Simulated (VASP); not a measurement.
A run of VASP 6.6.1:

The input INCAR:

```
SYSTEM = TiAs3
PREC = Accurate ; ENCUT = 500
EDIFF = 1E-6 ; ISMEAR = 0
SIGMA = 0.1 ; LREAL = .False.
LASPH = .True. ; NELM = 120
ALGO = Normal ; ISIF = 2
LWAVE = .False. ; LCHARG = .True.
GGA = PE ; LELF = .True.
LVHAR = .True. ; NBANDS = 22
GGA_COMPAT = .False.
```

KPOINTS

```
Automatic mesh
0
Gamma
  4 4 4
  0 0 0
```

POSCAR

```
TiAs3
1.0
    4.8739535606      0.0000000000      0.0000000000
    0.0000000000      4.8739535606      0.0000000000
    0.0000000000      0.0000000000      4.8739535606
Ti As
1 3
Direct
    0.0000000000      0.0000000000      0.0000000000
    0.5000000000      0.0000000000      0.0000000000
    0.0000000000      0.5000000000      0.0000000000
    0.0000000000      0.0000000000      0.5000000000
```

Potentials or basis: VASP PAW PBE potentials, release 64 (Ti_sv, As).

The run is started by

```console
$ cat potpaw_PBE.64/Ti_sv/POTCAR potpaw_PBE.64/As/POTCAR > POTCAR
$ mpirun -np 1 vasp_std > vasp.out
```

Hardware: 1 thread of Intel(R) Xeon(R) Processor (Emerald Rapids), on a shared host.

Problem. Estimate the wall time of this run.

Solution. Wall time 43 s on 1 thread of Intel(R) Xeon(R) Processor (Emerald Rapids) (shared host), peak memory 0.21 GiB. Counts: scf iterations 15, k points 10.
